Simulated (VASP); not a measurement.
BaTiO3, 5 atoms in the cell. Symmetry: Pm-3m, No. 221, cubic system. The conventional cell has a = 4.098 Å, b = 4.098 Å, c = 4.098 Å, α = 90.00°, β = 90.00°, γ = 90.00°. Within 3.8 Å of Ba (site symmetry m-3m) lie 12 O at 2.90 Å and 8 Ti at 3.55 Å. Within 2.7 Å of Ti (site symmetry m-3m) lie 6 O at 2.05 Å. O (site symmetry 4/mmm) has 2 Ti at 2.05 Å within 2.7 Å. 

```yaml
Program: VASP 6.6.1
Task: single point
Functional: PBE
Potentials_or_basis: VASP PAW PBE potentials, release 64 (Ba_sv, Ti_sv, O)
Cutoff: 600 eV
k_mesh: 6 × 6 × 6
Occupations: gaussian, width 0.01 eV
Spin: no spin polarisation
Dipole_correction: no
Further_INCAR_settings: ALGO = Normal; EDIFF = 1e-06; NBANDS = 28
```

Potentials or basis: VASP PAW PBE potentials, release 64 (Ba_sv, Ti_sv, O).

Command:

```sh
$ cat potpaw_PBE.64/Ba_sv/POTCAR potpaw_PBE.64/Ti_sv/POTCAR potpaw_PBE.64/O/POTCAR > POTCAR
$ mpirun -np 1 vasp_std > vasp.out
```

Hardware: 1 thread of Intel Xeon 8481C, with other jobs on the host.

Problem. Estimate the wall time of this run.

Solution. Wall time 95 s on 1 thread of Intel Xeon 8481C (shared host), peak memory 0.23 GiB. Counts: scf iterations 17, k points 20.
